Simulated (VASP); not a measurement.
Write the native input for VASP 6.6.1 that does the following.

- Task: electric field gradients
- Functional: PBEsol
- Potentials or basis: VASP PAW PBE potentials, release 64 (Ti_sv, B)
- Cutoff: 520 eV
- k mesh: 15 × 15 × 13
- Occupations: fermi-dirac, width 0.08 eV
- Spin: no spin polarisation
- Dipole correction: no
- Further INCAR settings: ALGO = Normal; EDIFF = 1e-08; NBANDS = 16

The structure of TiB2 lies in POSCAR:

```
TiB2
1.0
    3.0492597015      0.0000000000      0.0000000000
   -1.5246298507      2.6407363642      0.0000000000
    0.0000000000      0.0000000000      3.2497807555
Ti B
1 2
Direct
    0.0000000000      0.0000000000      0.0000000000
    0.3333333333      0.6666666667      0.5000000000
    0.6666666667      0.3333333333      0.5000000000
```

The input as run:

INCAR

```
SYSTEM = TiB2
  PREC = Accurate
  ENCUT = 520
  EDIFF = 1E-8
  ISMEAR = -1
  SIGMA = 0.08
  LREAL = .False.
  LASPH = .True.
  NELM = 80
  ALGO = Normal
  ISIF = 2
  LWAVE = .False.
  LCHARG = .False.
  GGA = PS
  LEFG = .True.
  NBANDS = 16
```

KPOINTS

```
regular mesh
0
Gamma
  15 15 13
  0 0 0
```

Potentials or basis: VASP PAW PBE potentials, release 64 (Ti_sv, B).

Launch:

```bash
$ cat potpaw_PBE.64/Ti_sv/POTCAR potpaw_PBE.64/B/POTCAR > POTCAR
$ mpirun -np 1 vasp_std > vasp.out
```

Results of the run:

```json
{"Pressure": "-9.5 GPa", "Band gap on the k mesh": "zero (bands 9 and 10 overlap by 0.45 eV)", "Largest electric field gradient by atom": "Ti +18.4; B +4.6 V/Å²"}
```

Caveat: the cell stands under tension; without QUAD_EFG the Cq values of the log hold for a quadrupole moment of 1 mb, not for the nuclei; the PAW data sets were made with another functional, which shifts forces and pressure a little.

It took 42 s on 1 thread of Intel(R) Xeon(R) Platinum 8488C (Sapphire Rapids) (shared host), peak memory 0.2 GiB.
